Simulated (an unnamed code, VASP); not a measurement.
## One calculation of PtSe2, two programs

INCAR

```
PREC = Accurate ; ENCUT = 520
EDIFF = 1E-7 ; ISMEAR = 0
SIGMA = 0.1 ; LREAL = False
LASPH = True ; NELM = 60
ALGO = Normal ; ISIF = 2
LWAVE = False ; LCHARG = False
LDIPOL = True ; IDIPOL = 3
DIPOL = 0.5 0.5 0.500 ; GGA = PS
NBANDS = 56
```

The input KPOINTS:

```
Automatic mesh
0
Gamma
  9 7 1
```

POSCAR

```
PtSe2
1.0
    3.7607248976      0.0000000000      0.0000000000
    0.0000000000      4.8633103208      0.0000000000
    0.0000000000      0.0000000000     26.9419054258
Se Pt
8 4
Direct
    0.0000000000      0.2606754617      0.2783767474
    0.0000000000      0.7393245383      0.3589670210
    0.5000000000      0.2606754617      0.3992621579
    0.5000000000      0.7393245383      0.4798524316
    0.0000000000      0.2606754617      0.5201475684
    0.0000000000      0.7393245383      0.6007378421
    0.5000000000      0.2606754617      0.6410329790
    0.5000000000      0.7393245383      0.7216232526
    0.5000000000      0.0000000000      0.3186718842
    0.0000000000      0.0000000000      0.4395572947
    0.5000000000      0.0000000000      0.5604427053
    0.0000000000      0.0000000000      0.6813281158
```

Input for the unnamed code:

```yaml
crystal:
  lattice:
    - [3.7607248976, 0.0, 0.0]
    - [0.0, 4.8633103208, 0.0]
    - [0.0, 0.0, 26.9419054258]
  atoms:
    - { symbol: Se, position: [0.0, 0.2606754617, 0.2783767474] }
    - { symbol: Pt, position: [0.5, 0.0, 0.3186718842] }
    - { symbol: Se, position: [0.0, 0.7393245383, 0.358967021] }
    - { symbol: Se, position: [0.5, 0.2606754617, 0.3992621579] }
    - { symbol: Pt, position: [0.0, 0.0, 0.4395572947] }
    - { symbol: Se, position: [0.5, 0.7393245383, 0.4798524316] }
    - { symbol: Se, position: [0.0, 0.2606754617, 0.5201475684] }
    - { symbol: Pt, position: [0.5, 0.0, 0.5604427053] }
    - { symbol: Se, position: [0.0, 0.7393245383, 0.6007378421] }
    - { symbol: Se, position: [0.5, 0.2606754617, 0.641032979] }
    - { symbol: Pt, position: [0.0, 0.0, 0.6813281158] }
    - { symbol: Se, position: [0.5, 0.7393245383, 0.7216232526] }
basis:
  ecutwfc: 420
kpoints:
  mp_grid: { grid: [9, 7, 1] }
hamiltonian:
  xc: pbesol
scf:
  occupations: { method: gaussian, width: 0.1 }
output:
  forces: true
  stress: true
  eigenvalues: true
  write_density: true
  write_potential: true
  elf: true
  volumetric_format: npy
efield:
  axis: 3
  dipole_correction: true
  ramp_width: 0.04
```

Alike in both runs: task single point; functional PBEsol; k mesh 9 × 7 × 1; occupations gaussian, width 0.1 eV; no spin polarisation.

|  | VASP | unnamed code |
| --- | --- | --- |
| version | VASP 6.6.1 | unnamed code |
| potentials or method | VASP PAW PBE potentials, release 64 (Se, Pt) | scalar-relativistic, plane waves, PAW |
| plane-wave cutoff (eV) | 520 | 420 |
| valence electrons in the cell | 88 | 200 |

VASP gave:

```
gap on the k mesh at the Fermi level (eV) : none
rms of the force components (eV/Å)        : 0.397
```

Problem. Which values does the unnamed code return?

Solution. gap on the k mesh at the Fermi level (eV): none; rms of the force components (eV/Å): 0.399.

VASP's potentials were made for PBE, not for PBEsol. A gap of «none» marks a metal or a gap that the smearing closes. VASP's potentials hold 88 valence electrons a cell and the unnamed code's 200, so a difference there can come from the potentials and not from the codes. The unnamed code's warnings: xc potential rough in thin density.

Neither program's run includes spin-orbit coupling.

Run times:

- unnamed code: 146 s of wall time on 1 thread of an AMD EPYC 7R43 (Zen 3), started by `dft run input.yaml --threads 1 --pin off --max-ram 2560MiB --backend cpu --events-out ev --progress --plain --runs-dir out`.

Each run was timed once on a host shared with other jobs, which can slow it. A run may also have computed things that aren't shown. The unnamed code was a development build. These times show the scale of the cost.
